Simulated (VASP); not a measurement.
Input of a VASP 6.6.1 run:

POSCAR

```
MnNiF5
1.0
    0.0000000000      0.0000000000      3.5097550100
    3.6647014700     -3.0599608100      1.7548780000
    3.6647014700      3.0599608100     -1.7548780000
Mn Ni F
1 1 5
Direct
    0.0000000000      0.0000000000      0.0000000000
    0.0000000000      0.5000000000      0.5000000000
    0.0000000000      0.7420000000      0.7420000000
    0.0000000000      0.2580000000      0.2580000000
    0.5000000000      0.5000000000      0.5000000000
    0.7090000000      0.7910000000      0.2090000000
    0.2910000000      0.2090000000      0.7910000000
```

Contents of INCAR.step1:

```
  PREC = Accurate
  ENCUT = 520
  ISMEAR = -5
  SIGMA = 0.1
  LREAL = False
  LASPH = True
  NELM = 100
  LMAXMIX = 4
  GGA = PE
  ALGO = Normal
  EDIFF = 1E-4
  LWAVE = True
  LCHARG = False
```

The input INCAR.step2:

```
  PREC = Accurate
  ENCUT = 520
  EDIFF = 1E-6
  ISMEAR = -1
  SIGMA = 0.1
  LREAL = False
  LASPH = True
  NELM = 100
  ALGO = Normal
  ISIF = 2
  LWAVE = False
  LCHARG = False
  LMAXMIX = 4
  METAGGA = R2SCAN
  LMIXTAU = True
  LORBIT = 11
  ISTART = 1
```

File KPOINTS:

```
regular mesh
0
Gamma
  7 7 7
```

Potentials or basis: VASP PAW PBE potentials, release 64 (Mn_pv, Ni, F).

Run with:

```console
$ cat potpaw_PBE.64/Mn_pv/POTCAR potpaw_PBE.64/Ni/POTCAR potpaw_PBE.64/F/POTCAR > POTCAR
$ cp INCAR.step1 INCAR
$ mpirun -np 1 vasp_std > vasp.out
$ cp INCAR.step2 INCAR
$ mpirun -np 1 vasp_std > vasp.out
```

(1) Predict the band gap on the k mesh.

(2) Estimate the pressure.

Answers

(1) zero (bands 29 and 30 overlap by 0.11 eV).

(2) 9.7 GPa.

Caveat: the stress differs along the axes, from 7 to 12 GPa; the PAW data sets were made with another functional, which shifts forces and pressure a little; the run has no spin polarisation; semilocal functionals often make such compounds metallic where correlation or magnetic order opens a gap, which also shifts bond lengths.

The r2SCAN single point behind this (7 atoms in its input) took 9.4 min of wall time on one MPI rank of Intel Xeon 6975P-C (Granite Rapids). The host was shared with other jobs.
